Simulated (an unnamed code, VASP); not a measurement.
# SrVO3 in VASP and in the unnamed code

INCAR

```
  ALGO = Normal
  EDIFF = 1E-6
  ENCUT = 520
  GGA = PS
  ISIF = 2
  ISMEAR = 0
  ISPIN = 2
  LASPH = T
  LCHARG = F
  LMAXMIX = 4
  LORBIT = 11
  LREAL = F
  LWAVE = F
  MAGMOM = 0 0.22 0 0 0
  NBANDS = 32
  NELM = 150
  PREC = Accurate
  SIGMA = 0.1
```

KPOINTS

```
k-points
0
Gamma
  10 10 10
```

File POSCAR:

```
SrVO3
1.0
    3.8480491659      0.0000000000      0.0000000000
    0.0000000000      3.8480491659      0.0000000000
    0.0000000000      0.0000000000      3.8480491659
Sr V O
1 1 3
Direct
    0.5000000000      0.5000000000      0.5000000000
    0.0000000000      0.0000000000      0.0000000000
    0.5000000000      0.0000000000      0.0000000000
    0.0000000000      0.5000000000      0.0000000000
    0.0000000000      0.0000000000      0.5000000000
```

Input for the unnamed code:

```yaml
crystal:
  lattice:
    - [3.848049172, 0.0, 0.0]
    - [0.0, 3.848049172, 0.0]
    - [0.0, 0.0, 3.848049172]
  atoms:
    - { symbol: Sr, position: [0.5, 0.5, 0.5] }
    - { symbol: V, position: [0.0, 0.0, 0.0], spin: 0.22 }
    - { symbol: O, position: [0.5, 0.0, 0.0] }
    - { symbol: O, position: [0.0, 0.5, 0.0] }
    - { symbol: O, position: [0.0, 0.0, 0.5] }
basis:
  ecutwfc: 420
kpoints:
  mp_grid: { grid: [10, 10, 10] }
hamiltonian:
  xc: pbesol
scf:
  occupations: { method: gaussian, width: 0.1 }
output:
  forces: true
  stress: true
  eigenvalues: true
  populations: true
  write_density: true
  write_potential: true
  elf: true
  volumetric_format: npy
magnetization:
  spin_polarized: true
```

Alike in both runs: task single point; functional PBEsol; k mesh 10 × 10 × 10; occupations gaussian, width 0.1 eV; collinear spin.

|  | VASP | unnamed code |
| --- | --- | --- |
| version | VASP 6.6.1 | unnamed code |
| potentials or method | VASP PAW PBE potentials, release 64 (Sr_sv, V_sv, O) | scalar-relativistic, plane waves, PAW |
| plane-wave cutoff (eV) | 520 | 420 |
| valence electrons in the cell | 41 | 41 |

The unnamed code gave:

| Item | Value |
| --- | --- |
| gap on the k mesh at the Fermi level (eV) | none |
| pressure (GPa) | -5.5 |
| net moment per atom (μB) | 0.06 |
| size of the moment on the site where the two differ most (μB) | 0.22 |

Problem. Estimate VASP's values.

Solution. gap on the k mesh at the Fermi level (eV): none; pressure (GPa): -4.7; net moment per atom (μB): 0.06; size of the moment on the site where the two differ most (μB): 0.27.

VASP's potentials were made for PBE, not for PBEsol. Site moments also hang on the region over which each program counts them. A gap of «none» marks a metal or a gap that the smearing closes.

Run times:

|  | VASP | unnamed code |
| --- | --- | --- |
| wall time | not given | 4.5 s |
| run on | 1 core | 2 threads |
| processor | AMD EPYC 9R45 (Zen 5) | Intel Xeon 6975P-C (Granite Rapids) |
| launch command | `mpirun -np 1 vasp_std > vasp.out` | `dft run input.yaml --threads 2 --pin off --max-ram 5120MiB --backend cpu --events-out ev --progress --plain --runs-dir out` |

Each run was timed once on a shared host, so it is rough. A run may also have computed things that aren't shown. The unnamed code was a development build. These times show the scale of the cost.
